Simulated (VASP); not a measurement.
# Si2SnB3 (Imm2) in VASP: single point with PBE

Aim: the single point of Si2SnB3 with PBE.

Everything below comes from runs of VASP 6.6.1. Logs are shortened: lines on timing, memory, paths and dates and some standing lists are left out, and cuts for length are marked.

**1. The cell of the first run**

The structure is orthorhombic, space group Imm2 (No. 44). The conventional cell has a = 3.440 Å, b = 10.342 Å, c = 4.963 Å, α = 90.00°, β = 90.00°, γ = 90.00°. Within 2.7 Å of Si (site symmetry m) lie 4 B at 2.03 to 2.06 Å. Within 3.1 Å of Sn (site symmetry mm2) lie 4 B at 2.31 to 2.33 Å. Within 2.7 Å of B (site symmetry m) lie 3 Si at 2.03 to 2.06 Å and 1 Sn at 2.31 Å. Within 2.7 Å of B (site symmetry mm2) lie 2 Si at 2.04 Å and 2 Sn at 2.33 Å.

**2. Single point, PBE**

INCAR reads:

```
SYSTEM = Si2SnB3
PREC = Accurate ; ENCUT = 520
EDIFF = 1E-7 ; ISMEAR = 0
SIGMA = 0.2 ; LREAL = .False.
LASPH = .True. ; NELM = 80
ALGO = Normal ; ISIF = 2
LWAVE = .False. ; LCHARG = .False.
GGA = PE ; NBANDS = 24
```

KPOINTS reads:

```
Automatic mesh
0
Gamma
  6 6 6
  0 0 0
```

POSCAR reads:

```
Si2SnB3
1.0
   -1.7200613859      5.1711020274      2.4814865846
    1.7200613859     -5.1711020274      2.4814865846
    1.7200613859      5.1711020274     -2.4814865846
Si Sn B
2 1 3
Direct
    0.3337838580      0.0059623830      0.3278214749
    0.6781409081      0.0059623830      0.6721785251
   -0.0105545685     -0.0105545685      0.0000000000
    0.5383890173      0.7212511875      0.8171378298
    0.9041133578      0.7212511875      0.1828621702
    0.3061274274      0.8061274274      0.5000000000
```

Potentials or basis: VASP PAW PBE potentials, release 64 (Si, Sn_d, B).

Command:

```
> cat potpaw_PBE.64/Si/POTCAR potpaw_PBE.64/Sn_d/POTCAR potpaw_PBE.64/B/POTCAR > POTCAR
> mpirun -np 1 vasp_std > vasp.out
```

OUTCAR:

```text
SYSTEM = Si2SnB3
   PREC = Accurate
   ENCUT = 520
   EDIFF = 1E-7
   ISMEAR = 0
   LREAL = .False.
   LASPH = .True.
   NELM = 80
   ISIF = 2
   GGA = PE

 ion  position               nearest neighbor table
   1  0.334  0.006  0.328-   4 2.03   4 2.03   6 2.04   5 2.06   3 3.39   3 3.45   3 3.45
   2  0.678  0.006  0.672-   5 2.03   5 2.03   6 2.04   4 2.06   3 3.39   3 3.45   3 3.45
   3  0.989  0.989  0.000-   4 2.31   5 2.31   6 2.33   6 2.33   2 3.39   1 3.39   1 3.45   1 3.45
                             2 3.45   2 3.45
   4  0.538  0.721  0.817-   1 2.03   1 2.03   2 2.06   3 2.31
   5  0.904  0.721  0.183-   2 2.03   2 2.03   1 2.06   3 2.31
   6  0.306  0.806  0.500-   1 2.04   2 2.04   3 2.33   3 2.33

  LATTYP: Found a body centered orthorhombic cell.
 ALAT       =     3.4401227718
 B/A-ratio  =     1.4426732702
 C/A-ratio  =     3.0063473721

  Lattice vectors:

 A1 = (  -1.7200613859,   5.1711020274,  -2.4814865846)
 A2 = (   1.7200613859,   5.1711020274,   2.4814865846)
 A3 = (   1.7200613859,  -5.1711020274,  -2.4814865846)

Analysis of symmetry for initial positions (statically):
=====================================================================
 Subroutine PRICEL returns:
 Original cell was already a primitive cell.

 Routine SETGRP: Setting up the symmetry group for a
 body centered orthorhombic supercell.

 Subroutine GETGRP returns: Found  4 space group operations
 (whereof  4 operations were pure point group operations)
 out of a pool of  8 trial point group operations.

The static configuration has the point symmetry C_2v.

Analysis of symmetry for dynamics (positions and initial velocities):
=====================================================================
 Subroutine PRICEL returns:
 Original cell was already a primitive cell.

 Routine SETGRP: Setting up the symmetry group for a
 body centered orthorhombic supercell.

 Subroutine GETGRP returns: Found  4 space group operations
 (whereof  4 operations were pure point group operations)
 out of a pool of  8 trial point group operations.

The dynamic configuration has the point symmetry C_2v.

 Subroutine INISYM returns: Found  4 space group operations
 (whereof  4 operations are pure point group operations),
 and found     1 'primitive' translations

----------------------------------------------------------------------------------------

                                     Primitive cell

  volume of cell :      88.2875

  direct lattice vectors                    reciprocal lattice vectors
    -1.720061386  5.171102027  2.481486585     0.000000000  0.096691188  0.201492123
     1.720061386 -5.171102027  2.481486585     0.290687300  0.000000000  0.201492123
     1.720061386  5.171102027 -2.481486585     0.290687300  0.096691188  0.000000000

  length of vectors
     5.988045008  5.988045008  5.988045008     0.223491077  0.353692214  0.306346686

  position of ions in fractional coordinates (direct lattice)
     0.333783858  0.005962383  0.327821475
     0.678140908  0.005962383  0.672178525
     0.989445432  0.989445432  0.000000000
     0.538389017  0.721251188  0.817137830
     0.904113358  0.721251188  0.182862170
     0.306127427  0.806127427  0.500000000

  ion indices of the primitive-cell ions
   primitive index   ion index
                 1           1
                 2           2
                 3           3
                 4           4
                 5           5
                 6           6

----------------------------------------------------------------------------------------

 KPOINTS: Automatic mesh

Automatic generation of k-mesh.
 Grid dimensions read from file:
 generate k-points for:    6    6    6

 Generating k-lattice:

  Cartesian coordinates                     Fractional coordinates (reciprocal lattice)
     0.000000000  0.016115198  0.033582020     0.166666667  0.000000000 -0.000000000
     0.048447883  0.000000000  0.033582020     0.000000000  0.166666667  0.000000000
     0.048447883  0.016115198  0.000000000    -0.000000000  0.000000000  0.166666667

  Length of vectors
     0.037248513  0.058948702  0.051057781

  Shift w.r.t. Gamma in fractional coordinates (k-lattice)
     0.000000000  0.000000000  0.000000000

 Subroutine IBZKPT returns following result:
 ===========================================

 Found     46 irreducible k-points:

 Following reciprocal coordinates:
            Coordinates               Weight
  0.000000  0.000000  0.000000      1.000000
  0.166667  0.000000  0.000000      4.000000
  0.333333 -0.000000  0.000000      4.000000
  0.500000 -0.000000  0.000000      2.000000
  0.000000  0.166667  0.000000      4.000000
  0.166667  0.166667  0.000000      8.000000
[... 16 lines left out ...]
 -0.166667  0.166667  0.166667      2.000000
  0.166667  0.333333  0.166667      4.000000
 [... further k-points ...]
   k-points           NKPTS =     46   k-points in BZ     NKDIM =     46   number of bands    NBANDS=     24
   number of dos      NEDOS =    301   number of ions     NIONS =      6
   total plane-waves  NPLWV = 110592
   dimension x,y,z NGX =    48 NGY =   48 NGZ =   48
   dimension x,y,z NGXF=    96 NGYF=   96 NGZF=   96
   ions per type =               2   1   3
   NGX,Y,Z   is equivalent  to a cutoff of  13.33, 13.33, 13.33 a.u.
   NGXF,Y,Z  is equivalent  to a cutoff of  26.65, 26.65, 26.65 a.u.
 SYSTEM =  Si2SnB3
   PREC   = accura    normal or accurate (medium, high low for compatibility)
   ISTART =      0    job   : 0-new  1-cont  2-samecut
   ICHARG =      2    charge: 1-file 2-atom 10-const
   ISPIN  =      1    spin polarized calculation?
   LNONCOLLINEAR =      F non collinear calculations
   LSORBIT =      F    spin-orbit coupling
   LASPH  =      T    aspherical Exc in radial PAW
   ENCUT  =  520.0 eV  38.22 Ry    6.18 a.u.  11.13 11.13 11.13*2*pi/ulx,y,z
   NELM   =     80;   NELMIN=  2; NELMDL= -5     # of ELM steps
   EDIFF  = 0.1E-06   stopping-criterion for ELM
   LREAL  =      F    real-space projection
   EDIFFG = 0.1E-05   stopping-criterion for IOM
   NSW    =      0    number of steps for IOM
   IBRION =     -1    ionic relax: 0-MD 1-quasi-New 2-CG
   NFREE  =      0    steps in history (QN), initial steepest desc. (CG)
   ISIF   =      2    stress and relaxation
   ISYM   =      2    0-nonsym 1-usesym 2-fastsym
   POTIM  = 0.5000    time-step for ionic-motion
   TEBEG  =    0.0;   TEEND  =   0.0 temperature during run
   PSTRESS=    0.0 pullay stress
   NELECT =      31.0000    total number of electrons
   NUPDOWN=      -1.0000    fix difference up-down
   EMIN   =  10.00;   EMAX   =-10.00  energy-range for DOS
   EFERMI =   0.00;   METHOD = LEGACY
   ISMEAR =     0;   SIGMA  =   0.20  broadening in eV -4-tet -1-fermi 0-gaus
   EFERMI_NEDOS =   21; number of points for ismear=-14 and -15
   IALGO  =     38    algorithm
   IMIX   =      4    mixing-type and parameters
     AMIX     =   0.40;   BMIX     =  1.00
     AMIX_MAG =   1.60;   BMIX_MAG =  1.00
  volume/ion in A,a.u.               =      14.71        99.30
  Fermi-wavevector in a.u.,A,eV,Ry     =   1.154948  2.182535 18.148875  1.333905
  Thomas-Fermi vector in A             =   2.291580
   LORBIT       =      0    0 simple, 1 ext, 2 COOP (PROOUT), +10 PAW based schemes
   GGA     = PE    functional components
   LHFCALC =     F    Hartree Fock is set to
   AEXX    =    0.0000 exact exchange contribution
   IVDW    =     0    specifies the selected vdW correction
   LEPSILON=     F    determine dielectric tensor
   LRPA    =     F    only Hartree local field effects (RPA)
 non-spin polarized calculation
 Gauss-broadening in eV      SIGMA  =   0.20
  energy-cutoff  :      520.00
  volume of cell :       88.29
 maximum number of plane-waves:      2398
 NGX is ok and might be reduce to    48

 number of electron      31.0000003 magnetization

 Free energy of the ion-electron system (eV)
  ---------------------------------------------------
  ext. energy  EPLUGINS =         0.00000000
  ---------------------------------------------------
  free energy    TOTEN  =       -31.88583213 eV

  energy without entropy =      -31.82730539  energy(sigma->0) =      -31.85656876

 E-fermi :   5.7877     XC(G=0): -10.3721

 val. band max:        5.7848487377   @ k =  -0.3333   0.5000   0.3333
 cond. band min:       5.8020934359   @ k =  -0.1667  -0.1667   0.1667
 fundamental gap:      0.0172446982
 Fermi energy:         5.7876773782

 k-point     1 :       0.0000    0.0000    0.0000
  band No.  band energies     occupation
      1     -15.0250      2.00000
      2     -14.9280      2.00000
      3     -14.9267      2.00000
      4     -14.8850      2.00000
      5     -14.8789      2.00000
      6      -6.0353      2.00000
[... 16 lines left out ...]
     23      11.9379      0.00000
     24      14.4344      0.00000

 k-point     2 :       0.1667    0.0000    0.0000
  band No.  band energies     occupation
      1     -15.0249      2.00000
      2     -14.9284      2.00000
      3     -14.9270      2.00000
      4     -14.8850      2.00000
      5     -14.8781      2.00000
      6      -5.8518      2.00000
[... 16 lines left out ...]
     23      12.3275      0.00000
     24      14.1531      0.00000

 k-point     3 :       0.3333   -0.0000    0.0000
  band No.  band energies     occupation
      1     -15.0247      2.00000
      2     -14.9293      2.00000
      3     -14.9274      2.00000
      4     -14.8849      2.00000
      5     -14.8764      2.00000
      6      -5.3057      2.00000
[... 16 lines left out ...]
     23      12.8570      0.00000
     24      13.4442      0.00000
[... 514 lines left out ...]
 k-point    23 :      -0.1667    0.1667    0.1667
  band No.  band energies     occupation
      1     -14.9732      2.00000
      2     -14.9339      2.00000
      3     -14.9230      2.00000
      4     -14.9169      2.00000
      5     -14.8632      2.00000
      6      -4.8102      2.00000
[... 16 lines left out ...]
     23      12.7316      0.00000
     24      13.0627      0.00000

 k-point    24 :       0.1667    0.3333    0.1667
  band No.  band energies     occupation
      1     -14.9882      2.00000
      2     -14.9272      2.00000
      3     -14.9224      2.00000
      4     -14.9137      2.00000
      5     -14.8469      2.00000
      6      -2.7072      2.00000
[... 16 lines left out ...]
     23      12.8253      0.00000
     24      13.3732      0.00000

 [... further k-points ...]

------------------------ aborting loop because EDIFF is reached ----------------------------------------

  FORCE on cell =-STRESS in cart. coord.  units (eV):
  Direction    XX          YY          ZZ          XY          YZ          ZX
  --------------------------------------------------------------------------------------
  -------------------------------------------------------------------------------------
  Total        0.0171114     -0.0963960      0.1739240      0.0000000      0.0000000      0.0000000
  in kB        0.3105252     -1.7493259      3.1562480      0.0000000      0.0000000      0.0000000
  external PRESSURE =       0.5724824 kB  Pullay stress =       0.0000000 kB

 VOLUME and BASIS-vectors are now :
 -----------------------------------------------------------------------------
  energy-cutoff  :      520.00
  volume of cell :       88.29
      direct lattice vectors                 reciprocal lattice vectors
    -1.720061386  5.171102027  2.481486585     0.000000000  0.096691188  0.201492123
     1.720061386 -5.171102027  2.481486585     0.290687300  0.000000000  0.201492123
     1.720061386  5.171102027 -2.481486585     0.290687300  0.096691188  0.000000000

 POSITION                                       TOTAL-FORCE (eV/Angst)
 -----------------------------------------------------------------------------------
     -0.00000      3.39040      0.02959         0.000000      0.009156     -0.005196
      0.00000      6.95181      0.02959         0.000000     -0.009156     -0.005196
      0.00000      0.00000      4.91059        -0.000000      0.000000      0.014516
      1.72006      3.27990      1.09806        -0.000000     -0.012244      0.007751
     -0.00000      1.89120      3.57955         0.000000      0.012244      0.007751
      1.72006      0.00000      1.51930         0.000000     -0.000000     -0.019626
 -----------------------------------------------------------------------------------
    total drift:                                0.000000     -0.000000     -0.000060

  FREE ENERGIE OF THE ION-ELECTRON SYSTEM (eV)
  ---------------------------------------------------
  free  energy   TOTEN  =       -31.8858321343 eV

  energy  without entropy=      -31.8273053857  energy(sigma->0) =      -31.85656876
```

Run time: 1.9 min. Hardware: 1 thread of AMD EPYC 9R45 (Zen 5), shared host; peak memory 0.33 GiB.

Results:

| Item | Value |
| --- | --- |
| Free energy | -31.8858 eV |
| Pressure | 0.1 GPa |
| Largest force | 0.020 eV/Å |
| Band gap on the k mesh | zero (an odd number of electrons rules out a gap without spin polarisation) |

Forces in eV/Å, atoms in the order of the input:
```
Si   0.000  0.009 -0.005
Si   0.000 -0.009 -0.005
Sn   0.000  0.000  0.015
B    0.000 -0.012  0.008
B    0.000  0.012  0.008
B    0.000  0.000 -0.020
```

Caveat: spin-orbit coupling is left out, which moves the levels of the heavy elements; an odd number of electrons without spin polarisation forces a metal; a magnetic or distorted state may lie lower.
